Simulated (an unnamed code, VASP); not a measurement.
## One calculation of MnHg, two programs

```xyz
2
Lattice="3.3129 0.0000 0.0000 0.0000 3.3129 0.0000 0.0000 0.0000 3.3406" Properties=species:S:1:pos:R:3 pbc="T T T"
Mn    1.6564    1.6564    1.6703
Hg    0.0000    0.0000    0.0000
```

Alike in both runs: functional PBE; k mesh 10 × 10 × 10; occupations fermi-dirac, width 0.05 eV; collinear spin.

The unnamed code relaxed the structure, and its values are those at the end. VASP's run is a single point on that final structure, the one shown.

```csv
,VASP,unnamed code
version,VASP 6.6.1,unnamed code
potentials or method,"VASP PAW PBE potentials, release 64 (Mn_pv, Hg), cutoff 520 eV","all-electron LAPW, scalar-relativistic"
```

The unnamed code gave:

| Property | Result |
| --- | --- |
| pressure (GPa) | 0.0 |
| net moment per atom (μB) | 1.96 |
| size of the moment on the site where the two differ most (μB) | 3.93 |

Problem. Which values does VASP return?

Solution. Pressure (GPa): 0.4; net moment per atom (μB): 1.96; size of the moment on the site where the two differ most (μB): 3.84.

Site moments also hang on the region over which each program counts them. The unnamed code ran all-electron here, and VASP with PAW potentials.

Spin-orbit coupling is off throughout.

Time and hardware:

|  | unnamed code | VASP |
| --- | --- | --- |
| wall time | 6.4 min | not given |
| run on | 1 thread | 1 core |
| processor | not recorded | Intel Xeon Platinum 8488C (Sapphire Rapids) |
| launch command | `dft run input.yaml --threads 1 --pin off --max-ram 3072MiB --backend cpu --events-out ev --progress --plain --runs-dir out` | `mpirun -np 1 vasp_std > vasp.out` |

Each time is that of a single run on a shared host, so it is rough. The unnamed code's time covers its whole relaxation, of 4 steps. The unnamed code was a development build.
